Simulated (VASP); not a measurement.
# Al in VASP: single point with PBE

Aim: the single point of Al with PBE.

Program: VASP 6.6.1. These are calculated values, not measurements. Logs are shortened: lines on timing, memory, paths and dates and some standing lists are left out, and cuts for length are marked.

### 1 The cell of the first run

The cell holds a slab with vacuum, 46 atoms: a = 8.570 Å, b = 8.570 Å, c = 20.080 Å, α = 90.00°, β = 90.00°, γ = 90.00°.

### 2 Single point, PBE

The input, INCAR:

```
SYSTEM = Al
ALGO = Normal
EDIFF = 1E-7
ENCUT = 520
GGA = PE
ISIF = 2
ISMEAR = 0
KPAR = 4
LASPH = .True.
LCHARG = .False.
LREAL = Auto
LWAVE = .False.
NBANDS = 98
NELM = 100
PREC = Accurate
SIGMA = 0.1
```

The input, KPOINTS:

```
k-points
0
Gamma
  4 4 1
  0 0 0
```

The input, POSCAR:

```
Al
1.0
    8.5701341880      0.0000000000      0.0000000000
    0.0000000000      8.5701341880      0.0000000000
    0.0000000000      0.0000000000     20.0800000000
Al
46
Direct
    0.0000000000      0.0000000000      0.2988047809
    0.3333332871      0.0000000000      0.2988047809
    0.6666666909      0.0000000000      0.2988047809
    0.0000000000      0.3333332871      0.2988047809
    0.3333332871      0.3333332871      0.2988047809
    0.6666666909      0.3333332871      0.2988047809
    0.0000000000      0.6666666909      0.2988047809
    0.3333332871      0.6666666909      0.2988047809
    0.6666666909      0.6666666909      0.2988047809
    0.1671773123      0.1671774290      0.4017291833
    0.4988330295      0.1670803477      0.4023208665
    0.8325842797      0.1668082399      0.4016425299
    0.1670802310      0.4988329128      0.4023208167
    0.4991180892      0.4991178558      0.4030697211
    0.8329540522      0.4993697772      0.4019781873
    0.1668081233      0.8325843964      0.4016425299
    0.4993698939      0.8329540522      0.4019781375
    0.8323406429      0.8323406429      0.4014033367
   -0.0016219116     -0.0016219116      0.5001551793
    0.3326198794     -0.0007893692      0.5016853586
    0.6644051161     -0.0000879800      0.5015611056
   -0.0007894859      0.3326197627      0.5016853088
    0.3333770437      0.3333770437      0.5047667829
    0.6652266901      0.3328660832      0.5036127490
   -0.0000880966      0.6644049994      0.5015611056
    0.3328659666      0.6652268068      0.5036127988
    0.6651727820      0.6651726653      0.5025919323
    0.1650645100      0.1650643933      0.5999993028
    0.4996166811      0.1587573742      0.6048190737
    0.8353572818      0.1628190375      0.5999857072
    0.1587573742      0.4996164478      0.6048192231
    0.4929482908      0.4929487575      0.6116930777
    0.8283888962      0.5014203869      0.6017064243
    0.1628188042      0.8353572818      0.5999856574
    0.5014205035      0.8283888962      0.6017065239
    0.8339149473      0.8339150640      0.5995576693
    0.0110500020      0.0110498853      0.7052918825
    0.3508179608     -0.0192417057      0.7057877490
    0.6810071898     -0.0135225421      0.7060541833
   -0.0192424058      0.3508174941      0.7057875996
    0.4728068326      0.4728056657      0.7662137948
    0.6774189146      0.3027772895      0.7056776892
   -0.0135230088      0.6810067231      0.7060541833
    0.3027760060      0.6774186813      0.7056780378
    0.6685339896      0.6685344563      0.7066147410
    0.2700061573      0.2700060407      0.7231161853
```

Potentials or basis: VASP PAW PBE potentials, release 64 (Al).

On the command line:

```console
$ cat potpaw_PBE.64/Al/POTCAR > POTCAR
$ mpirun -np 4 vasp_std > vasp.out
```

OUTCAR:

```text
SYSTEM = Al
   EDIFF = 1E-7
   ENCUT = 520
   GGA = PE
   ISIF = 2
   ISMEAR = 0
   LASPH = .True.
   LREAL = Auto
   NELM = 100
   PREC = Accurate

 ion  position               nearest neighbor table
   1  0.000  0.000  0.299-   2 2.86   4 2.86   3 2.86   7 2.86  16 2.89  12 2.89  18 2.89  10 2.89

   2  0.333  0.000  0.299-   1 2.86   5 2.86   8 2.86   3 2.86  10 2.89  16 2.89  17 2.89  11 2.90

   3  0.667  0.000  0.299-   6 2.86   1 2.86   9 2.86   2 2.86  18 2.89  12 2.89  17 2.90  11 2.91
[... 71 lines left out ...]
  39  0.681  0.986  0.706-  42 2.71  45 2.73  36 2.83  38 2.83  37 2.84  30 2.93  35 2.93  29 2.95

  40  0.981  0.351  0.706-  46 2.60  42 2.63  33 2.78  43 2.83  31 2.84  37 2.92  30 2.94  28 3.09

  41  0.473  0.473  0.766-  42 2.58  44 2.58  46 2.61  45 2.66  32 3.11
  42  0.677  0.303  0.706-  41 2.58  40 2.63  39 2.71  30 2.79  29 2.82  32 2.95  33 2.99  45 3.14

  43  0.986  0.681  0.706-  44 2.71  45 2.73  36 2.83  40 2.83  37 2.84  34 2.93  33 2.93  31 2.95

  44  0.303  0.677  0.706-  41 2.58  38 2.63  43 2.71  34 2.79  31 2.82  32 2.95  35 2.99  45 3.14

  45  0.669  0.669  0.707-  41 2.66  43 2.73  39 2.73  32 2.86  35 2.89  33 2.89  36 2.94  42 3.14
                            44 3.14
  46  0.270  0.270  0.723-  38 2.60  40 2.60  41 2.61  28 2.78  37 3.16  31 3.23  29 3.23

  LATTYP: Found a simple tetragonal cell.
 ALAT       =     8.5701341880
 C/A-ratio  =     2.3430204895

  Lattice vectors:

 A1 = (   8.5701341880,   0.0000000000,   0.0000000000)
 A2 = (   0.0000000000,   8.5701341880,   0.0000000000)
 A3 = (   0.0000000000,   0.0000000000,  20.0800000000)

Analysis of symmetry for initial positions (statically):
=====================================================================
 Subroutine PRICEL returns:
 Original cell was already a primitive cell.

 Routine SETGRP: Setting up the symmetry group for a
 simple tetragonal supercell.

 Subroutine GETGRP returns: Found  2 space group operations
 (whereof  2 operations were pure point group operations)
 out of a pool of 16 trial point group operations.

The static configuration has the point symmetry C_1h.

Analysis of symmetry for dynamics (positions and initial velocities):
=====================================================================
 Subroutine PRICEL returns:
 Original cell was already a primitive cell.

 Routine SETGRP: Setting up the symmetry group for a
 simple tetragonal supercell.

 Subroutine GETGRP returns: Found  2 space group operations
 (whereof  2 operations were pure point group operations)
 out of a pool of 16 trial point group operations.

[... 177 lines left out ...]
   ISYM   =      2    0-nonsym 1-usesym 2-fastsym
   POTIM  = 0.5000    time-step for ionic-motion
   TEBEG  =    0.0;   TEEND  =   0.0 temperature during run
   PSTRESS=    0.0 pullay stress
   NELECT =     138.0000    total number of electrons
   NUPDOWN=      -1.0000    fix difference up-down
   EMIN   =  10.00;   EMAX   =-10.00  energy-range for DOS
   EFERMI =   0.00;   METHOD = LEGACY
   ISMEAR =     0;   SIGMA  =   0.10  broadening in eV -4-tet -1-fermi 0-gaus
   EFERMI_NEDOS =   21; number of points for ismear=-14 and -15
   IALGO  =     38    algorithm
   IMIX   =      4    mixing-type and parameters
     AMIX     =   0.40;   BMIX     =  1.00
     AMIX_MAG =   1.60;   BMIX_MAG =  1.00
  volume/ion in A,a.u.               =      32.06       216.36
  Fermi-wavevector in a.u.,A,eV,Ry     =   0.743227  1.404496  7.515675  0.552387
  Thomas-Fermi vector in A             =   1.838293
   LORBIT       =      0    0 simple, 1 ext, 2 COOP (PROOUT), +10 PAW based schemes
   GGA     = PE    functional components
   LHFCALC =     F    Hartree Fock is set to
   AEXX    =    0.0000 exact exchange contribution
   IVDW    =     0    specifies the selected vdW correction
   LEPSILON=     F    determine dielectric tensor
   LRPA    =     F    only Hartree local field effects (RPA)
 non-spin polarized calculation
 Gauss-broadening in eV      SIGMA  =   0.10
  energy-cutoff  :      520.00
  volume of cell :     1474.82
 maximum number of plane-waves:     39747
   NGX = 31   NGY = 31   NGZ = 75

 number of electron     138.0000000 magnetization

 Free energy of the ion-electron system (eV)
  ---------------------------------------------------
  ext. energy  EPLUGINS =         0.00000000
  ---------------------------------------------------
  free energy    TOTEN  =      -163.08233902 eV

  energy without entropy =     -162.99351149  energy(sigma->0) =     -163.03792525

 E-fermi :   2.0972     XC(G=0):  -6.2256

 val. band max:        2.0921394411   @ k =   0.2500   0.2500   0.0000
 cond. band min:       2.1377019213   @ k =   0.5000   0.0000   0.0000
 fundamental gap:      0.0455624801
 Fermi energy:         2.0972058553

 k-point     1 :       0.0000    0.0000    0.0000
  band No.  band energies     occupation
      1      -8.6104      2.00000
      2      -7.6825      2.00000
      3      -6.6370      2.00000
      4      -6.6243      2.00000
      5      -6.6150      2.00000
      6      -6.5766      2.00000
[... 577 lines left out ...]
     80       3.3372      0.00000
     81       3.3379      0.00000
 [bands above 81 left out]

------------------------ aborting loop because EDIFF is reached ----------------------------------------

  FORCE on cell =-STRESS in cart. coord.  units (eV):
  Direction    XX          YY          ZZ          XY          YZ          ZX
  --------------------------------------------------------------------------------------
  -------------------------------------------------------------------------------------
  Total       -8.8128698     -8.8128698     -0.3115301     -0.8212386      0.6582689      0.6582689
  in kB       -9.5739022     -9.5739022     -0.3384322     -0.8921564      0.7151135      0.7151135
  external PRESSURE =      -6.4954122 kB  Pullay stress =       0.0000000 kB

 VOLUME and BASIS-vectors are now :
 -----------------------------------------------------------------------------
  energy-cutoff  :      520.00
  volume of cell :     1474.82
      direct lattice vectors                 reciprocal lattice vectors
     8.570134188  0.000000000  0.000000000     0.116684287  0.000000000  0.000000000
     0.000000000  8.570134188  0.000000000     0.000000000  0.116684287  0.000000000
     0.000000000  0.000000000 20.080000000     0.000000000  0.000000000  0.049800797

 POSITION                                       TOTAL-FORCE (eV/Angst)
 -----------------------------------------------------------------------------------
      0.00000      0.00000      6.00000         0.001577      0.001577      0.039467
      2.85671      0.00000      6.00000         0.018113     -0.007584     -0.019202
      5.71342      0.00000      6.00000        -0.025287     -0.001136     -0.030876
      0.00000      2.85671      6.00000        -0.007584      0.018113     -0.019202
      2.85671      2.85671      6.00000        -0.010443     -0.010443      0.051165
      5.71342      2.85671      6.00000        -0.007636     -0.013495      0.006149
[... 38 lines left out ...]
      5.72943      5.72943     14.18882         0.018086      0.018086     -0.007947
      2.31399      2.31399     14.52017         0.066816      0.066816     -0.086172
 -----------------------------------------------------------------------------------
    total drift:                               -0.007172     -0.006851     -0.004940

  FREE ENERGIE OF THE ION-ELECTRON SYSTEM (eV)
  ---------------------------------------------------
  free  energy   TOTEN  =      -163.0823390179 eV

  energy  without entropy=     -162.9935114918  energy(sigma->0) =     -163.03792525
```

stdout:

```text
POSCAR found type information on POSCAR Al
 POSCAR found :  1 types and      46 ions
 scaLAPACK will be used
 LDA part: xc-table for (Slater+PW92), standard interpolation
 POSCAR, INCAR and KPOINTS ok, starting setup
 FFT: planning ... GRIDC
 FFT: planning ... GRID_SOFT
 FFT: planning ... GRID
 WAVECAR not read
 entering main loop
```

Wall time 7.8 min (4 MPI ranks of AMD EPYC 9R45 (Zen 5), shared host); peak memory 1.5 GiB.

What came out:

| Item | Value |
| --- | --- |
| Free energy | -163.0823 eV |
| Largest force | 0.128 eV/Å |
| Band gap on the k mesh | zero (bands 69 and 70 overlap by 0.48 eV) |

Forces on the atoms (eV/Å):
```
Al   0.002  0.002  0.039
Al   0.018 -0.008 -0.019
Al  -0.025 -0.001 -0.031
Al  -0.008  0.018 -0.019
Al  -0.010 -0.010  0.051
Al  -0.008 -0.013  0.006
Al  -0.001 -0.025 -0.031
Al  -0.013 -0.008  0.006
Al  -0.007 -0.007  0.015
Al   0.003  0.003  0.001
Al   0.002  0.002  0.001
Al  -0.005  0.001  0.005
Al   0.002  0.002  0.001
Al   0.001  0.001  0.008
Al  -0.004  0.002  0.004
Al   0.001 -0.005  0.005
Al   0.002 -0.004  0.004
Al  -0.004 -0.004  0.000
Al  -0.007 -0.007 -0.004
Al  -0.002  0.000 -0.005
Al  -0.002  0.000 -0.003
Al   0.000 -0.002 -0.005
Al  -0.003 -0.003  0.001
Al   0.003 -0.006  0.005
Al   0.000 -0.002 -0.003
Al  -0.006  0.003  0.005
Al   0.003  0.003  0.001
Al  -0.009 -0.009 -0.025
Al  -0.011 -0.003 -0.004
Al  -0.004 -0.002  0.000
Al  -0.003 -0.011 -0.004
Al  -0.003 -0.003  0.021
Al  -0.001  0.002  0.003
Al  -0.002 -0.004  0.000
Al   0.002 -0.001  0.003
Al  -0.004 -0.004 -0.006
Al   0.007  0.007 -0.004
Al  -0.016  0.011  0.010
Al   0.002  0.002 -0.004
Al   0.011 -0.016  0.010
Al   0.028  0.028  0.046
Al  -0.021  0.006  0.007
Al   0.002  0.002 -0.004
Al   0.006 -0.021  0.007
Al   0.018  0.018 -0.008
Al   0.067  0.067 -0.086
```

Levels at points of the mesh, in eV from the Fermi level:
```tsv
k point	band 67	band 68	band 69	band 70	band 71	band 72
(0.00, 0.00, 0.00)	-0.39	-0.38	-0.36	-0.29	-0.12	-0.11
(0.50, 0.00, 0.00)	-0.17	-0.09	-0.09	-0.04	0.04	0.08
(0.50, 0.50, 0.00)	0.11	0.13	0.20	0.38	0.44	0.88
```

Caveat: there is no dipole correction, which matters where the two faces differ.

The gap in the log of VASP goes by the Fermi energy; the results here count the filled bands.